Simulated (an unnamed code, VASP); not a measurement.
## MnPt2: VASP beside the unnamed code

```
CELL_PARAMETERS angstrom
4.61599 0.00000 0.00000
0.00000 4.61599 0.00000
0.00000 0.00000 4.61599
ATOMIC_POSITIONS crystal
Mn 0.00000 0.00000 0.00000
Mn 0.50000 0.50000 0.50000
Pt 0.25000 0.25000 0.25000
Pt 0.25000 0.75000 0.75000
Pt 0.75000 0.75000 0.25000
Pt 0.75000 0.25000 0.75000
```

Alike in both runs: task relaxation of cell and atoms; functional r2SCAN; k mesh 4 × 4 × 4; occupations gaussian, width 0.1 eV; collinear spin.

```csv
,VASP,unnamed code
version,VASP 6.6.1,unnamed code
potentials or method,"VASP PAW PBE potentials, release 64 (Mn_pv, Pt)","scalar-relativistic, plane waves, PAW"
plane-wave cutoff (eV),600,500
valence electrons in the cell,66,102
```

```csv
,VASP,unnamed code,unnamed code less VASP
"gap on the k mesh at the Fermi level, each at its own relaxed structure (eV)",none,none,-
net moment per atom (μB),0.08,0.00,-0.079
size of the moment on the site where the two differ most (μB),0.14,0.00,-0.145
relaxed volume (Å³/atom),22.02,21.87,-0.154
relaxed length of the cell vector where the two differ most in proportion (Å),5.093,5.081,-0.0119
```

VASP's potentials were made for PBE, not for r2SCAN. Site moments also hang on the region over which each program counts them. A gap of «none» marks a metal or a gap that the smearing closes. VASP's potentials hold 66 valence electrons a cell and the unnamed code's 102, so a difference there can come from the potentials and not from the codes. The unnamed code's warnings: lower free energy seen, seeded moment not kept, spin hold released.

Neither program's run includes spin-orbit coupling. Noted on VASP's run: the volume moved by over 15 %.

How long it took:

- unnamed code: 280 s of wall time on 1 thread of an Arm Neoverse V2, started by `dft run input.yaml --threads 1 --pin off --max-ram 3072MiB --backend cpu --events-out ev --progress --plain --runs-dir out`.

Each run was timed once on a shared host, so it is rough. The unnamed code's time covers its whole relaxation, of 6 steps. The unnamed code was a development build. These times show the scale of the cost.
